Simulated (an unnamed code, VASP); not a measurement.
## Mo in VASP and in the unnamed code

File INCAR:

```
  PREC = Accurate
  ENCUT = 520
  EDIFF = 1E-6
  ISMEAR = 0
  SIGMA = 0.03
  LREAL = False
  LASPH = True
  NELM = 100
  ALGO = Normal
  ISIF = 2
  LWAVE = False
  LCHARG = False
  GGA = CA
  NBANDS = 13
```

Contents of KPOINTS:

```
regular mesh
0
Gamma
  14 14 14
```

POSCAR

```
Mo
1.0
   -1.5565618036      1.5565618036      1.5565618036
    1.5565618036     -1.5565618036      1.5565618036
    1.5565618036      1.5565618036     -1.5565618036
Mo
1
Direct
    0.0000000000      0.0000000000      0.0000000000
```

Input for the unnamed code:

```yaml
crystal:
  lattice:
    - [-1.5565618036, 1.5565618036, 1.5565618036]
    - [1.5565618036, -1.5565618036, 1.5565618036]
    - [1.5565618036, 1.5565618036, -1.5565618036]
  atoms:
    - { symbol: Mo, position: [0.0, 0.0, 0.0] }
hamiltonian:
  xc: lda
  pseudopotentials:
    kind: paw
    paw:
      Mo: "pseudopotentials/Mo.paw"
basis:
  ecutwfc: 420
  fft_grid_basis: typed
kpoints:
  mp_grid: { grid: [14, 14, 14], shift: [0, 0, 0] }
magnetization:
  spin_polarized: false
scf:
  occupations: { method: gaussian, width: 0.03 }
  lower_state_search: "off"
output:
  stress: true
  write_density: true
  write_potential: true
  elf: true
  volumetric_format: npy
```

Alike in both runs: task single point; functional LDA; k mesh 14 × 14 × 14; occupations gaussian, width 0.03 eV; no spin polarisation.

|  | VASP | unnamed code |
| --- | --- | --- |
| version | VASP 6.6.1 | unnamed code |
| potentials or method | VASP PAW LDA potentials, release 64 (Mo_sv), cutoff 520 eV | plane waves (420 eV) with PAW, scalar-relativistic |
| valence electrons in the cell | 14 | 14 |

The unnamed code gave:

| Item | Value |
| --- | --- |
| pressure (GPa) | 0.1 |

**Question.** Which values does VASP return?

**Answer.** Pressure (GPa): 1.4.

LDA's correlation is that of Perdew and Zunger in VASP and of Perdew and Wang (1992) in the unnamed code.

Cost of the runs:

- unnamed code: 0.95 s of wall time on 2 threads of an Arm Neoverse V1, started by `dft run input.yaml --threads 2 --pin off --max-ram 5120MiB --backend cpu --events-out ev --progress --plain --runs-dir out`.

Each time is that of a single run on a host shared with other jobs, which can slow it. A time includes anything else that the run computed. The unnamed code was a development build.
